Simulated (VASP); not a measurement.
# Sb (Pm-3m) in VASP: further runs, part 2 of 3

VASP 6.6.1.

## 3. Electric field gradients, PBE (volume scaled by 0.9405)

Contents of INCAR:

```
SYSTEM = Sb
ALGO = Normal
EDIFF = 1E-8
ENCUT = 520
GGA = PE
ISIF = 2
ISMEAR = -1
LASPH = .TRUE.
LCHARG = .FALSE.
LEFG = .TRUE.
LREAL = .FALSE.
LWAVE = .FALSE.
NBANDS = 8
NELM = 80
PREC = Accurate
SIGMA = 0.05
```

Contents of KPOINTS:

```
k-points
0
G
  13 13 13
  0 0 0
```

Contents of POSCAR:

```
Sb
1.0
    3.0442693409      0.0000000000      0.0000000000
    0.0000000000      3.0442693409      0.0000000000
    0.0000000000      0.0000000000      3.0442693409
Sb
1
Direct
    0.0000000000      0.0000000000      0.0000000000
```

Potentials or basis: VASP PAW PBE potentials, release 64 (Sb).

Command:

```sh
$ cat potpaw_PBE.64/Sb/POTCAR > POTCAR
$ mpirun -np 1 vasp_std > vasp.out
```

OUTCAR:

```text
SYSTEM = Sb
   EDIFF = 1E-8
   ENCUT = 520
   GGA = PE
   ISIF = 2
   ISMEAR = -1
   LASPH = .TRUE.
   LREAL = .FALSE.
   NELM = 80
   PREC = Accurate

 ion  position               nearest neighbor table
   1  0.000  0.000  0.000-

  LATTYP: Found a simple cubic cell.
 ALAT       =     3.0442693409

  Lattice vectors:

 A1 = (   3.0442693409,   0.0000000000,   0.0000000000)
 A2 = (   0.0000000000,   3.0442693409,   0.0000000000)
 A3 = (   0.0000000000,   0.0000000000,   3.0442693409)

Analysis of symmetry for initial positions (statically):
=====================================================================
 Subroutine PRICEL returns:
 Original cell was already a primitive cell.

 Routine SETGRP: Setting up the symmetry group for a
 simple cubic supercell.

 Subroutine GETGRP returns: Found 48 space group operations
 (whereof 48 operations were pure point group operations)
 out of a pool of 48 trial point group operations.

The static configuration has the point symmetry O_h .

Analysis of symmetry for dynamics (positions and initial velocities):
=====================================================================
 Subroutine PRICEL returns:
 Original cell was already a primitive cell.

 Routine SETGRP: Setting up the symmetry group for a
 simple cubic supercell.

 Subroutine GETGRP returns: Found 48 space group operations
 (whereof 48 operations were pure point group operations)
 out of a pool of 48 trial point group operations.

The dynamic configuration has the point symmetry O_h .

 Subroutine INISYM returns: Found 48 space group operations
 (whereof 48 operations are pure point group operations),
 and found     1 'primitive' translations

----------------------------------------------------------------------------------------

                                     Primitive cell

  volume of cell :      28.2130

  direct lattice vectors                    reciprocal lattice vectors
     3.044269341  0.000000000  0.000000000     0.328486046  0.000000000  0.000000000
     0.000000000  3.044269341  0.000000000     0.000000000  0.328486046  0.000000000
     0.000000000  0.000000000  3.044269341     0.000000000  0.000000000  0.328486046

  length of vectors
     3.044269341  3.044269341  3.044269341     0.328486046  0.328486046  0.328486046

  position of ions in fractional coordinates (direct lattice)
     0.000000000  0.000000000  0.000000000

  ion indices of the primitive-cell ions
   primitive index   ion index
                 1           1

----------------------------------------------------------------------------------------

 KPOINTS: k-points

Automatic generation of k-mesh.
 Grid dimensions read from file:
 generate k-points for:   13   13   13

 Generating k-lattice:

  Cartesian coordinates                     Fractional coordinates (reciprocal lattice)
     0.025268157  0.000000000  0.000000000     0.076923077  0.000000000  0.000000000
     0.000000000  0.025268157  0.000000000     0.000000000  0.076923077  0.000000000
     0.000000000  0.000000000  0.025268157     0.000000000  0.000000000  0.076923077

[... 66 lines left out ...]
   PSTRESS=    0.0 pullay stress
   NELECT =       5.0000    total number of electrons
   NUPDOWN=      -1.0000    fix difference up-down
   EMIN   =  10.00;   EMAX   =-10.00  energy-range for DOS
   EFERMI =   0.00;   METHOD = LEGACY
   ISMEAR =    -1;   SIGMA  =   0.05  broadening in eV -4-tet -1-fermi 0-gaus
   EFERMI_NEDOS =   21; number of points for ismear=-14 and -15
   IALGO  =     38    algorithm
   IMIX   =      4    mixing-type and parameters
     AMIX     =   0.40;   BMIX     =  1.00
     AMIX_MAG =   1.60;   BMIX_MAG =  1.00
  volume/ion in A,a.u.               =      28.21       190.39
  Fermi-wavevector in a.u.,A,eV,Ry     =   0.919564  1.737723 11.505048  0.845597
  Thomas-Fermi vector in A             =   2.044771
   LORBIT       =      0    0 simple, 1 ext, 2 COOP (PROOUT), +10 PAW based schemes
   GGA     = PE    functional components
   LHFCALC =     F    Hartree Fock is set to
   AEXX    =    0.0000 exact exchange contribution
   IVDW    =     0    specifies the selected vdW correction
   LEPSILON=     F    determine dielectric tensor
   LRPA    =     F    only Hartree local field effects (RPA)
 non-spin polarized calculation
  energy-cutoff  :      520.00
  volume of cell :       28.21
 maximum number of plane-waves:       772
 NGX is ok and might be reduce to    24
   NGX = 11   NGY = 11   NGZ = 11

 number of electron       4.9999999 magnetization

 Free energy of the ion-electron system (eV)
  ---------------------------------------------------
  ext. energy  EPLUGINS =         0.00000000
  ---------------------------------------------------
  free energy    TOTEN  =        -4.08561931 eV

  energy without entropy =       -4.08321494  energy(sigma->0) =       -4.08441713

 E-fermi :   7.9105     XC(G=0):  -9.8643

 val. band max:        7.8709067264   @ k =   0.3077   0.2308   0.1538
 cond. band min:       7.9627589639   @ k =   0.3077   0.2308   0.2308
 fundamental gap:      0.0918522375
 Fermi energy:         7.9105243883

 k-point     1 :       0.0000    0.0000    0.0000
  band No.  band energies     occupation
      1      -4.9732      2.00000
      2      11.2659      0.00000
      3      11.2659      0.00000
      4      11.2659      0.00000
      5      14.8312      0.00000
      6      14.8312      0.00000
      7      16.4614      0.00000
      8      25.8064      0.00000
[... 243 lines left out ...]
 k-point    24 :       0.3846    0.3077    0.0000
  band No.  band energies     occupation
      1      -1.5286      2.00000
      2       4.2012      2.00000
      3       6.3169      2.00000
      4      12.6840      0.00000
      5      14.3945      0.00000
      6      18.4002      0.00000
      7      21.1480      0.00000
      8      21.4603      0.00000

 [... further k-points ...]

------------------------ aborting loop because EDIFF is reached ----------------------------------------

  FORCE on cell =-STRESS in cart. coord.  units (eV):
  Direction    XX          YY          ZZ          XY          YZ          ZX
  --------------------------------------------------------------------------------------
  -------------------------------------------------------------------------------------
  Total        0.7108001      0.7108001      0.7108001     -0.0000000     -0.0000000      0.0000000
  in kB       40.3653616     40.3653616     40.3653616     -0.0000000     -0.0000000      0.0000000
  external PRESSURE =      40.3653616 kB  Pullay stress =       0.0000000 kB

 VOLUME and BASIS-vectors are now :
 -----------------------------------------------------------------------------
  energy-cutoff  :      520.00
  volume of cell :       28.21
      direct lattice vectors                 reciprocal lattice vectors
     3.044269341  0.000000000  0.000000000     0.328486046  0.000000000  0.000000000
     0.000000000  3.044269341  0.000000000     0.000000000  0.328486046  0.000000000
     0.000000000  0.000000000  3.044269341     0.000000000  0.000000000  0.328486046

 POSITION                                       TOTAL-FORCE (eV/Angst)
 -----------------------------------------------------------------------------------
      0.00000      0.00000      0.00000         0.000000      0.000000      0.000000
 -----------------------------------------------------------------------------------
    total drift:                               -0.000000      0.000000      0.000000

  FREE ENERGIE OF THE ION-ELECTRON SYSTEM (eV)
  ---------------------------------------------------
  free  energy   TOTEN  =        -4.0856193127 eV

  energy  without entropy=       -4.0832149410  energy(sigma->0) =       -4.08441713

 Electric field gradients (V/A^2)
---------------------------------------------------------------------
 ion       V_xx      V_yy      V_zz      V_xy      V_xz      V_yz
---------------------------------------------------------------------
   1      -0.000    -0.000    -0.000    -0.000    -0.000    -0.000
---------------------------------------------------------------------

 Electric field gradients after diagonalization (V/A^2)
 (convention: |V_zz| > |V_xx| > |V_yy|)
----------------------------------------------------------------------
 ion       V_xx      V_yy      V_zz     asymmetry (V_yy - V_xx)/ V_zz
----------------------------------------------------------------------
   1      -0.000    -0.000    -0.000      -0.067
----------------------------------------------------------------------

           NMR quadrupolar parameters

 Cq : quadrupolar parameter    Cq=e*Q*V_zz/h
 eta: asymmetry parameters     (V_yy - V_xx)/ V_zz
 Q  : nuclear electric quadrupole moment in mb (millibarn)
----------------------------------------------------------------------
 ion       Cq(MHz)       eta       Q (mb)
----------------------------------------------------------------------
   1      -0.000      -0.067       1.000
----------------------------------------------------------------------
```

OSZICAR:

```text
N       E                     dE             d eps       ncg     rms          rms(c)
DAV:   1     0.568385472208E+01    0.56839E+01   -0.16395E+03  1344   0.401E+02
DAV:   2    -0.396581662968E+01   -0.96497E+01   -0.93215E+01  1920   0.528E+01
DAV:   3    -0.408158239127E+01   -0.11577E+00   -0.11575E+00  1608   0.673E+00
DAV:   4    -0.408205584084E+01   -0.47345E-03   -0.47345E-03  2088   0.514E-01
DAV:   5    -0.408205759027E+01   -0.17494E-05   -0.17494E-05  1712   0.195E-02    0.214E+00
DAV:   6    -0.408410471530E+01   -0.20471E-02   -0.53590E-04  1984   0.181E-01    0.129E+00
DAV:   7    -0.408556669128E+01   -0.14620E-02   -0.13723E-03  1456   0.282E-01    0.729E-02
DAV:   8    -0.408561567172E+01   -0.48980E-04   -0.51710E-05  1888   0.492E-02    0.643E-03
DAV:   9    -0.408561845751E+01   -0.27858E-05   -0.30567E-06  1736   0.110E-02    0.207E-03
DAV:  10    -0.408561942940E+01   -0.97189E-06   -0.52536E-07  1752   0.422E-03    0.424E-04
DAV:  11    -0.408561931189E+01    0.11750E-06   -0.72895E-09  1816   0.554E-04    0.172E-04
DAV:  12    -0.408561931268E+01   -0.78464E-09   -0.15314E-09  1320   0.223E-04
   1 F= -.40856193E+01 E0= -.40844171E+01  d E =-.240437E-02
```

Run time: 4.3 s. Hardware: 1 thread of Intel Xeon 6975P-C (Granite Rapids), shared host; peak memory 0.14 GiB.

What came out:

* Free energy: -4.0856 eV
* Pressure: 4.0 GPa

Caveat: without QUAD_EFG the Cq values of the log hold for a quadrupole moment of 1 mb, not for the nuclei; spin-orbit coupling is left out, which moves the levels of the heavy elements.

## 4. Electric field gradients, PBE (volume scaled by 0.97)

Contents of INCAR:

```
SYSTEM = Sb
ALGO     = Normal         ! electronic algorithm
EDIFF    = 1E-8           ! SCF threshold, eV
ENCUT    = 520            ! plane-wave cutoff, eV
GGA      = PE             ! functional
ISIF     = 2              ! what is computed and relaxed
ISMEAR   = -1             ! smearing method
LASPH    = .True.         ! aspherical terms in the spheres
LCHARG   = .False.        ! write CHGCAR
LEFG     = .True.       
LREAL    = .False.        ! projectors in reciprocal space
LWAVE    = .False.        ! write WAVECAR
NBANDS   = 8              ! bands
NELM     = 80             ! most SCF steps
PREC     = Accurate       ! precision mode
SIGMA    = 0.05           ! smearing width, eV
```

Contents of KPOINTS:

```
k-points
0
Gamma
  13 13 13
  0 0 0
```

Contents of POSCAR:

```
Sb
1.0
    3.0757713835      0.0000000000      0.0000000000
    0.0000000000      3.0757713835      0.0000000000
    0.0000000000      0.0000000000      3.0757713835
Sb
1
Direct
    0.0000000000      0.0000000000      0.0000000000
```

Potentials or basis: VASP PAW PBE potentials, release 64 (Sb).

Command:

```sh
$ cat potpaw_PBE.64/Sb/POTCAR > POTCAR
$ mpirun -np 1 vasp_std > vasp.out
```

OUTCAR:

```text
SYSTEM = Sb
   EDIFF = 1E-8
   ENCUT = 520
   GGA = PE
   ISIF = 2
   ISMEAR = -1
   LASPH = .True.
   LREAL = .False.
   NELM = 80
   PREC = Accurate

 ion  position               nearest neighbor table
   1  0.000  0.000  0.000-

  LATTYP: Found a simple cubic cell.
 ALAT       =     3.0757713835

  Lattice vectors:

 A1 = (   3.0757713835,   0.0000000000,   0.0000000000)
 A2 = (   0.0000000000,   3.0757713835,   0.0000000000)
 A3 = (   0.0000000000,   0.0000000000,   3.0757713835)

Analysis of symmetry for initial positions (statically):
=====================================================================
 Subroutine PRICEL returns:
 Original cell was already a primitive cell.

 Routine SETGRP: Setting up the symmetry group for a
 simple cubic supercell.

 Subroutine GETGRP returns: Found 48 space group operations
 (whereof 48 operations were pure point group operations)
 out of a pool of 48 trial point group operations.

The static configuration has the point symmetry O_h .

Analysis of symmetry for dynamics (positions and initial velocities):
=====================================================================
 Subroutine PRICEL returns:
 Original cell was already a primitive cell.

 Routine SETGRP: Setting up the symmetry group for a
 simple cubic supercell.

 Subroutine GETGRP returns: Found 48 space group operations
 (whereof 48 operations were pure point group operations)
 out of a pool of 48 trial point group operations.

The dynamic configuration has the point symmetry O_h .

 Subroutine INISYM returns: Found 48 space group operations
 (whereof 48 operations are pure point group operations),
 and found     1 'primitive' translations

[... 144 lines left out ...]
 fundamental gap:      0.1052939307
 Fermi energy:         7.5131905429

 k-point     1 :       0.0000    0.0000    0.0000
  band No.  band energies     occupation
      1      -5.1287      2.00000
      2      10.7825      0.00000
      3      10.7825      0.00000
      4      10.7825      0.00000
      5      14.3950      0.00000
      6      14.3950      0.00000
      7      15.8650      0.00000
      8      25.2276      0.00000
[... 243 lines left out ...]
 k-point    24 :       0.3846    0.3077    0.0000
  band No.  band energies     occupation
      1      -1.8147      2.00000
      2       3.9284      2.00000
      3       5.9550      2.00000
      4      12.3142      0.00000
      5      13.7619      0.00000
      6      17.8791      0.00000
      7      20.6072      0.00000
      8      20.9478      0.00000

 [... further k-points ...]
[... 5 lines left out ...]
  --------------------------------------------------------------------------------------
  -------------------------------------------------------------------------------------
  Total        0.3350487      0.3350487      0.3350487      0.0000000      0.0000000      0.0000000
  in kB       18.4483006     18.4483006     18.4483006      0.0000000      0.0000000      0.0000000
  external PRESSURE =      18.4483006 kB  Pullay stress =       0.0000000 kB

 VOLUME and BASIS-vectors are now :
 -----------------------------------------------------------------------------
  energy-cutoff  :      520.00
  volume of cell :       29.10
      direct lattice vectors                 reciprocal lattice vectors
     3.075771383  0.000000000  0.000000000     0.325121693  0.000000000  0.000000000
     0.000000000  3.075771383  0.000000000     0.000000000  0.325121693  0.000000000
     0.000000000  0.000000000  3.075771383     0.000000000  0.000000000  0.325121693

 POSITION                                       TOTAL-FORCE (eV/Angst)
 -----------------------------------------------------------------------------------
      0.00000      0.00000      0.00000         0.000000      0.000000      0.000000
 -----------------------------------------------------------------------------------
    total drift:                               -0.000000      0.000000      0.000000

  FREE ENERGIE OF THE ION-ELECTRON SYSTEM (eV)
  ---------------------------------------------------
  free  energy   TOTEN  =        -4.1016807968 eV

  energy  without entropy=       -4.0992109965  energy(sigma->0) =       -4.10044590

 Electric field gradients (V/A^2)
---------------------------------------------------------------------
 ion       V_xx      V_yy      V_zz      V_xy      V_xz      V_yz
---------------------------------------------------------------------
   1       0.000    -0.000    -0.000     0.000     0.000    -0.000
---------------------------------------------------------------------

 Electric field gradients after diagonalization (V/A^2)
 (convention: |V_zz| > |V_xx| > |V_yy|)
----------------------------------------------------------------------
 ion       V_xx      V_yy      V_zz     asymmetry (V_yy - V_xx)/ V_zz
----------------------------------------------------------------------
   1       0.000    -0.000    -0.000       0.113
----------------------------------------------------------------------

           NMR quadrupolar parameters

 Cq : quadrupolar parameter    Cq=e*Q*V_zz/h
 eta: asymmetry parameters     (V_yy - V_xx)/ V_zz
 Q  : nuclear electric quadrupole moment in mb (millibarn)
----------------------------------------------------------------------
 ion       Cq(MHz)       eta       Q (mb)
----------------------------------------------------------------------
   1      -0.000       0.113       1.000
----------------------------------------------------------------------
```

OSZICAR:

```text
N       E                     dE             d eps       ncg     rms          rms(c)
DAV:   1     0.511350725132E+01    0.51135E+01   -0.17028E+03  1344   0.412E+02
DAV:   2    -0.399906628480E+01   -0.91126E+01   -0.87817E+01  1904   0.526E+01
DAV:   3    -0.409715180946E+01   -0.98086E-01   -0.98074E-01  1672   0.626E+00
DAV:   4    -0.409753487541E+01   -0.38307E-03   -0.38307E-03  1968   0.465E-01
DAV:   5    -0.409753648511E+01   -0.16097E-05   -0.16094E-05  1816   0.200E-02    0.203E+00
DAV:   6    -0.409996190476E+01   -0.24254E-02   -0.61692E-04  1856   0.184E-01    0.121E+00
DAV:   7    -0.410162673967E+01   -0.16648E-02   -0.15708E-03  1480   0.286E-01    0.755E-02
DAV:   8    -0.410167711824E+01   -0.50379E-04   -0.58298E-05  1944   0.532E-02    0.587E-03
DAV:   9    -0.410167998387E+01   -0.28656E-05   -0.27533E-06  1696   0.105E-02    0.222E-03
DAV:  10    -0.410168098304E+01   -0.99916E-06   -0.57610E-07  1728   0.441E-03    0.144E-03
DAV:  11    -0.410168074939E+01    0.23365E-06   -0.51747E-09  1792   0.514E-04    0.425E-04
DAV:  12    -0.410168079380E+01   -0.44414E-07   -0.11485E-09  1336   0.202E-04    0.200E-05
DAV:  13    -0.410168079681E+01   -0.30045E-08   -0.29237E-11   904   0.408E-05
   1 F= -.41016808E+01 E0= -.41004459E+01  d E =-.246980E-02
```

Wall time 4.7 s (1 thread of Intel Xeon 6975P-C (Granite Rapids), shared host); peak memory 0.14 GiB.

Results:

```yaml
Free_energy: -4.1017 eV
Pressure: 1.8 GPa
```

Caveat: without QUAD_EFG the Cq values of the log hold for a quadrupole moment of 1 mb, not for the nuclei; spin-orbit coupling is left out, which moves the levels of the heavy elements.

(Part 2 of 3 ends here.)
